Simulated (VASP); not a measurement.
# YGa14As16 (a cell with a defect) in VASP: single point with PBE

Aim: the single point of YGa14As16 (a cell with a defect) with PBE.

Program: VASP 6.6.1. These are calculated values, not measurements. Logs are shortened: lines on timing, memory, paths and dates and some standing lists are left out, and cuts for length are marked.

## 1. The cell of the first run

The cell holds a defect, 31 atoms: a = 9.812 Å, b = 9.812 Å, c = 9.812 Å, α = 109.47°, β = 109.47°, γ = 109.47°.

## 2. Single point, PBE

Input file INCAR:

```
SYSTEM = YGa14As16
PREC     = Accurate       ! precision mode
ENCUT    = 400            ! plane-wave cutoff, eV
EDIFF    = 1E-6           ! SCF threshold, eV
ISMEAR   = -1             ! smearing method
SIGMA    = 0.01           ! smearing width, eV
LREAL    = Auto         
LASPH    = .True.         ! aspherical terms in the spheres
NELM     = 120            ! most SCF steps
ALGO     = Normal         ! electronic algorithm
ISIF     = 2              ! what is computed and relaxed
LWAVE    = .False.        ! write WAVECAR
LCHARG   = .False.        ! write CHGCAR
GGA      = PE             ! functional
NELECT   = 276.0        
NBANDS   = 158            ! bands
GGA_COMPAT= .False.
```

Input file KPOINTS:

```
regular mesh
0
Gamma
  1 1 1
  0 0 0
```

Input file POSCAR:

```
YGa14As16
1.0
   -5.6649742000      5.6649742000     -5.6649742000
    5.6649742000      5.6649742000      5.6649742000
    5.6649742000     -5.6649742000     -5.6649742000
Y Ga As
1 14 16
Direct
    0.0983419307      0.0982495207      0.2777010882
    0.0011859719      0.2379076148      0.7451373741
    0.0012110382      0.4945809815      0.5068312579
   -0.0021762676      0.7294523954      0.2480998943
    0.2374817523      0.0009706134      0.7451927142
    0.2645317431      0.5110475172      0.2495906336
    0.2357426447      0.7575913585     -0.0090006588
    0.4945967803      0.0010911788      0.5068920702
    0.5115360455      0.2654587553      0.2503292071
    0.4828595689      0.4826426217     -0.0360564749
    0.5148318239      0.7476061409      0.7641144244
    0.7291536297     -0.0023936561      0.2477051881
    0.7572632017      0.2354908342     -0.0093848618
    0.7474784263      0.5148740130      0.7641243980
    0.7542910787      0.7546470379      0.4886932230
   -0.0104765702     -0.0101443533      0.7629872348
   -0.0022689424      0.2420976604      0.4956065819
    0.0046332073      0.4853477532      0.2544630300
    0.0001881738      0.7731088166      0.0155809183
    0.2422692410     -0.0020918012      0.4959284722
    0.2389517502      0.2388772574      0.1241717923
    0.2471857683      0.5096927891     -0.0101678309
    0.2552638280      0.7552240044      0.7464564446
    0.4855221582      0.0052490972      0.2548226080
    0.5094556300      0.2468121567     -0.0101434707
    0.4632386499      0.4633427986      0.6980365418
    0.5083988732      0.7571871201      0.5107085925
    0.7732979614      0.0001235663      0.0154212529
    0.7552456285      0.2553383209      0.7462635929
    0.7578542900      0.5091812245      0.5113224523
    0.7333176381      0.7332607976      0.2227265219
```

Potentials or basis: VASP PAW PBE potentials, release 64 (Y_sv, Ga_d, As).

On the command line:

```
cat potpaw_PBE.64/Y_sv/POTCAR potpaw_PBE.64/Ga_d/POTCAR potpaw_PBE.64/As/POTCAR > POTCAR
mpirun -np 1 vasp_gam > vasp.out
```

OUTCAR:

```text
SYSTEM = YGa14As16
   PREC = Accurate
   ENCUT = 400
   EDIFF = 1E-6
   ISMEAR = -1
   LREAL = Auto
   LASPH = .True.
   NELM = 120
   ISIF = 2
   GGA = PE
   NELECT = 276.0

 ion  position               nearest neighbor table
   1  0.098  0.098  0.278-  21 2.75  17 2.80  20 2.80  19 2.92  28 2.92   4 3.30  12 3.30
   2  0.001  0.238  0.745-  17 2.45  16 2.47  29 2.48  22 2.51
   3  0.001  0.495  0.507-  17 2.43  30 2.45  18 2.46  23 2.47
   4  0.998  0.729  0.248-  18 2.44  19 2.46  20 2.50  31 2.54   1 3.30
   5  0.237  0.001  0.745-  20 2.45  16 2.47  23 2.48  25 2.51
   6  0.265  0.511  0.250-  21 2.42  27 2.46  22 2.49  18 2.50
   7  0.236  0.758  0.991-  19 2.45  23 2.46  22 2.47  24 2.49
   8  0.495  0.001  0.507-  20 2.43  27 2.45  24 2.46  29 2.47
   9  0.512  0.265  0.250-  21 2.42  30 2.46  25 2.49  24 2.50
  10  0.483  0.483  0.964-  31 2.49  26 2.49  25 2.50  22 2.50
  11  0.515  0.748  0.764-  26 2.47  28 2.49  27 2.50  23 2.52
  12  0.729  0.998  0.248-  24 2.44  28 2.46  17 2.50  31 2.54   1 3.30
  13  0.757  0.235  0.991-  28 2.45  29 2.46  25 2.47  18 2.49
  14  0.747  0.515  0.764-  26 2.47  19 2.49  30 2.50  29 2.52
  15  0.754  0.755  0.489-  16 2.46  31 2.48  27 2.50  30 2.50
  16  0.990  0.990  0.763-  15 2.46   2 2.47   5 2.47
  17  0.998  0.242  0.496-   3 2.43   2 2.45  12 2.50   1 2.80
  18  0.005  0.485  0.254-   4 2.44   3 2.46  13 2.49   6 2.50
  19  0.000  0.773  0.016-   7 2.45   4 2.46  14 2.49   1 2.92
  20  0.242  0.998  0.496-   8 2.43   5 2.45   4 2.50   1 2.80
  21  0.239  0.239  0.124-   6 2.42   9 2.42   1 2.75
  22  0.247  0.510  0.990-   7 2.47   6 2.49  10 2.50   2 2.51
  23  0.255  0.755  0.746-   7 2.46   3 2.47   5 2.48  11 2.52
  24  0.486  0.005  0.255-  12 2.44   8 2.46   7 2.49   9 2.50
  25  0.509  0.247  0.990-  13 2.47   9 2.49  10 2.50   5 2.51
  26  0.463  0.463  0.698-  14 2.47  11 2.47  10 2.49
  27  0.508  0.757  0.511-   8 2.45   6 2.46  11 2.50  15 2.50
  28  0.773  0.000  0.015-  13 2.45  12 2.46  11 2.49   1 2.92
  29  0.755  0.255  0.746-  13 2.46   8 2.47   2 2.48  14 2.52
  30  0.758  0.509  0.511-   3 2.45   9 2.46  14 2.50  15 2.50
  31  0.733  0.733  0.223-  15 2.48  10 2.49   4 2.54  12 2.54

  LATTYP: Found a body centered cubic cell.
 ALAT       =    11.3299484000

  Lattice vectors:

 A1 = (  -5.6649742000,   5.6649742000,  -5.6649742000)
 A2 = (   5.6649742000,   5.6649742000,   5.6649742000)
 A3 = (   5.6649742000,  -5.6649742000,  -5.6649742000)

Analysis of symmetry for initial positions (statically):
=====================================================================
 Subroutine PRICEL returns:
 Original cell was already a primitive cell.

 Routine SETGRP: Setting up the symmetry group for a
 body centered cubic supercell.

 Subroutine GETGRP returns: Found  1 space group operations
 (whereof  1 operations were pure point group operations)
 out of a pool of 48 trial point group operations.

The static configuration has the point symmetry C_1 .

Analysis of symmetry for dynamics (positions and initial velocities):
=====================================================================
 Subroutine PRICEL returns:
 Original cell was already a primitive cell.

 Routine SETGRP: Setting up the symmetry group for a
 body centered cubic supercell.

 Subroutine GETGRP returns: Found  1 space group operations
 (whereof  1 operations were pure point group operations)
 out of a pool of 48 trial point group operations.

The dynamic configuration has the point symmetry C_1 .

 Subroutine INISYM returns: Found  1 space group operations
 (whereof  1 operations are pure point group operations),
 and found     1 'primitive' translations

----------------------------------------------------------------------------------------

                                     Primitive cell

  volume of cell :     727.1999

  direct lattice vectors                    reciprocal lattice vectors
    -5.664974200  5.664974200 -5.664974200     0.000000000  0.088261655 -0.088261655
     5.664974200  5.664974200  5.664974200     0.088261655  0.088261655  0.000000000
     5.664974200 -5.664974200 -5.664974200     0.088261655  0.000000000 -0.088261655

  length of vectors
     9.812023138  9.812023138  9.812023138     0.124820830  0.124820830  0.124820830

  position of ions in fractional coordinates (direct lattice)
     0.098341931  0.098249521  0.277701088
     0.001185972  0.237907615  0.745137374
     0.001211038  0.494580982  0.506831258
     0.997823732  0.729452395  0.248099894
     0.237481752  0.000970613  0.745192714
     0.264531743  0.511047517  0.249590634
[... 23 lines left out ...]
     0.757854290  0.509181224  0.511322452
     0.733317638  0.733260798  0.222726522

  ion indices of the primitive-cell ions
   primitive index   ion index
                 1           1
                 2           2
                 3           3
                 4           4
                 5           5
                 6           6
[... 23 lines left out ...]
                30          30
                31          31

----------------------------------------------------------------------------------------

 KPOINTS: regular mesh

Automatic generation of k-mesh.
 Grid dimensions read from file:
 generate k-points for:    1    1    1

 Generating k-lattice:

  Cartesian coordinates                     Fractional coordinates (reciprocal lattice)
     0.000000000  0.088261655 -0.088261655     1.000000000  0.000000000  0.000000000
     0.088261655  0.088261655  0.000000000     0.000000000  1.000000000  0.000000000
     0.088261655  0.000000000 -0.088261655     0.000000000  0.000000000  1.000000000

  Length of vectors
     0.124820830  0.124820830  0.124820830

  Shift w.r.t. Gamma in fractional coordinates (k-lattice)
     0.000000000  0.000000000  0.000000000

 Subroutine IBZKPT returns following result:
 ===========================================

 Found      1 irreducible k-points:

 Following reciprocal coordinates:
            Coordinates               Weight
  0.000000  0.000000  0.000000      1.000000
   k-points           NKPTS =      1   k-points in BZ     NKDIM =      1   number of bands    NBANDS=    158
   number of dos      NEDOS =    301   number of ions     NIONS =     31
   total plane-waves  NPLWV = 262144
   dimension x,y,z NGX =    64 NGY =   64 NGZ =   64
   dimension x,y,z NGXF=   128 NGYF=  128 NGZF=  128
   ions per type =               1  14  16
   NGX,Y,Z   is equivalent  to a cutoff of  10.84, 10.84, 10.84 a.u.
   NGXF,Y,Z  is equivalent  to a cutoff of  21.69, 21.69, 21.69 a.u.
 SYSTEM =  YGa14As16
   PREC   = accura    normal or accurate (medium, high low for compatibility)
   ISTART =      0    job   : 0-new  1-cont  2-samecut
   ICHARG =      2    charge: 1-file 2-atom 10-const
   ISPIN  =      1    spin polarized calculation?
   LNONCOLLINEAR =      F non collinear calculations
   LSORBIT =      F    spin-orbit coupling
   LASPH  =      T    aspherical Exc in radial PAW
   ENCUT  =  400.0 eV  29.40 Ry    5.42 a.u.  16.00 16.00 16.00*2*pi/ulx,y,z
   NELM   =    120;   NELMIN=  2; NELMDL= -5     # of ELM steps
   EDIFF  = 0.1E-05   stopping-criterion for ELM
   LREAL  =      T    real-space projection
   EDIFFG = 0.1E-04   stopping-criterion for IOM
   NSW    =      0    number of steps for IOM
[... 5 lines left out ...]
   TEBEG  =    0.0;   TEEND  =   0.0 temperature during run
   PSTRESS=    0.0 pullay stress
   NELECT =     276.0000    total number of electrons
   NUPDOWN=      -1.0000    fix difference up-down
   EMIN   =  10.00;   EMAX   =-10.00  energy-range for DOS
   EFERMI =   0.00;   METHOD = LEGACY
   ISMEAR =    -1;   SIGMA  =   0.01  broadening in eV -4-tet -1-fermi 0-gaus
   EFERMI_NEDOS =   21; number of points for ismear=-14 and -15
   IALGO  =     38    algorithm
   IMIX   =      4    mixing-type and parameters
     AMIX     =   0.40;   BMIX     =  1.00
     AMIX_MAG =   1.60;   BMIX_MAG =  1.00
  volume/ion in A,a.u.               =      23.46       158.30
  Fermi-wavevector in a.u.,A,eV,Ry     =   1.185295  2.239883 19.115167  1.404925
  Thomas-Fermi vector in A             =   2.321492
   LORBIT       =      0    0 simple, 1 ext, 2 COOP (PROOUT), +10 PAW based schemes
   GGA     = PE    functional components
   LHFCALC =     F    Hartree Fock is set to
   AEXX    =    0.0000 exact exchange contribution
   IVDW    =     0    specifies the selected vdW correction
   LEPSILON=     F    determine dielectric tensor
   LRPA    =     F    only Hartree local field effects (RPA)
 non-spin polarized calculation
  energy-cutoff  :      400.00
  volume of cell :      727.20
 maximum number of plane-waves:      6558
 NGX is ok and might be reduce to    64
   NGX = 31   NGY = 31   NGZ = 31

 number of electron     276.0000005 magnetization

 Free energy of the ion-electron system (eV)
  ---------------------------------------------------
  ext. energy  EPLUGINS =         0.00000000
  ---------------------------------------------------
  free energy    TOTEN  =      -115.84325314 eV

  energy without entropy =     -115.84325314  energy(sigma->0) =     -115.84325314

 E-fermi :   4.2723     XC(G=0):  -9.5643

 val. band max:        3.9015706608   @ k =   0.0000   0.0000   0.0000
 cond. band min:       4.5274414902   @ k =   0.0000   0.0000   0.0000
 fundamental gap:      0.6258708295
 Fermi energy:         4.2722893217

 k-point     1 :       0.0000    0.0000    0.0000
  band No.  band energies     occupation
      1     -38.9030      2.00000
      2     -19.0207      2.00000
      3     -18.9906      2.00000
      4     -18.8551      2.00000
      5     -11.2774      2.00000
      6     -11.2696      2.00000
[... 142 lines left out ...]
    149       6.2755      0.00000
    150       6.3090      0.00000
 [bands above 150 left out]

------------------------ aborting loop because EDIFF is reached ----------------------------------------

  FORCE on cell =-STRESS in cart. coord.  units (eV):
  Direction    XX          YY          ZZ          XY          YZ          ZX
  --------------------------------------------------------------------------------------
  -------------------------------------------------------------------------------------
  Total       33.7022434     36.7293842     33.7555820     -3.1024856      3.0965305      2.2456677
  in kB       74.2532715     80.9227121     74.3707878     -6.8354413      6.8223209      4.9476877
  external PRESSURE =      76.5155905 kB  Pullay stress =       0.0000000 kB

 VOLUME and BASIS-vectors are now :
 -----------------------------------------------------------------------------
  energy-cutoff  :      400.00
  volume of cell :      727.20
      direct lattice vectors                 reciprocal lattice vectors
    -5.664974200  5.664974200 -5.664974200     0.000000000  0.088261655 -0.088261655
     5.664974200  5.664974200  5.664974200     0.088261655  0.088261655  0.000000000
     5.664974200 -5.664974200 -5.664974200     0.088261655  0.000000000 -0.088261655

 POSITION                                       TOTAL-FORCE (eV/Angst)
 -----------------------------------------------------------------------------------
      1.57265     -0.45948     -1.57369        -0.176937     -0.197708      0.176234
      5.56221     -2.86672     -2.88016        -0.001396      0.021277     -0.018916
      5.66611     -0.06254     -0.07626         0.014462      0.000053     -0.009289
     -0.11484      8.37950     -2.92580        -0.003837     -0.011340     -0.035352
      2.88167     -2.87067     -5.56133         0.018755      0.023937      0.001561
      2.81043      2.97971     -0.01742         0.008490      0.026373      0.004889
[... 23 lines left out ...]
      1.48790      4.28109     -4.30536         0.015593      0.018393      0.001714
      1.26142      7.04639     -1.26206         0.011890      0.021931     -0.008297
 -----------------------------------------------------------------------------------
    total drift:                               -0.031825      0.003055      0.022049

  FREE ENERGIE OF THE ION-ELECTRON SYSTEM (eV)
  ---------------------------------------------------
  free  energy   TOTEN  =      -115.8432531378 eV

  energy  without entropy=     -115.8432531378  energy(sigma->0) =     -115.84325314
```

Wall time 3.7 min (1 thread of Intel Xeon 8481C, shared host); peak memory 0.57 GiB.

What came out:

```
Free energy   : -115.8433 eV
Largest force : 0.319 eV/Å
```

Forces on the atoms (eV/Å):
```
Y   -0.177 -0.198  0.176
Ga  -0.001  0.021 -0.019
Ga   0.014  0.000 -0.009
Ga  -0.004 -0.011 -0.035
Ga   0.019  0.024  0.002
Ga   0.008  0.026  0.005
Ga   0.000  0.010 -0.003
Ga   0.008  0.001 -0.012
Ga  -0.010  0.024 -0.007
Ga   0.010  0.041 -0.009
Ga  -0.026 -0.024  0.001
Ga   0.038 -0.010  0.003
Ga   0.001  0.008  0.002
Ga   0.001 -0.023  0.024
Ga   0.012  0.021 -0.019
As   0.034  0.001 -0.034
As  -0.013  0.019 -0.005
As  -0.008 -0.003 -0.027
As  -0.011 -0.011 -0.009
As   0.008  0.020  0.009
As   0.063  0.018 -0.064
As   0.003  0.010 -0.007
As   0.002  0.031  0.005
As   0.022 -0.005  0.011
As   0.008  0.011  0.001
As  -0.048 -0.069  0.045
As   0.006  0.020 -0.016
As   0.011 -0.014  0.006
As   0.002  0.023 -0.008
As   0.016  0.018  0.002
As   0.012  0.022 -0.008
```

Levels at points of the mesh, in eV from the Fermi level:
```csv
k point,band 135,band 136,band 137,band 138,band 139,band 140,band 141,band 142
"(0.00, 0.00, 0.00)",-0.92,-0.42,-0.37,-0.37,0.26,0.62,0.82,0.83
```

Caveat: the k points lie up to 0.78 Å⁻¹ apart; the cell carries a net charge on a neutralising background, which shifts energy and pressure; the cell is charged against a uniform background, so pressure and absolute levels hang on convention.
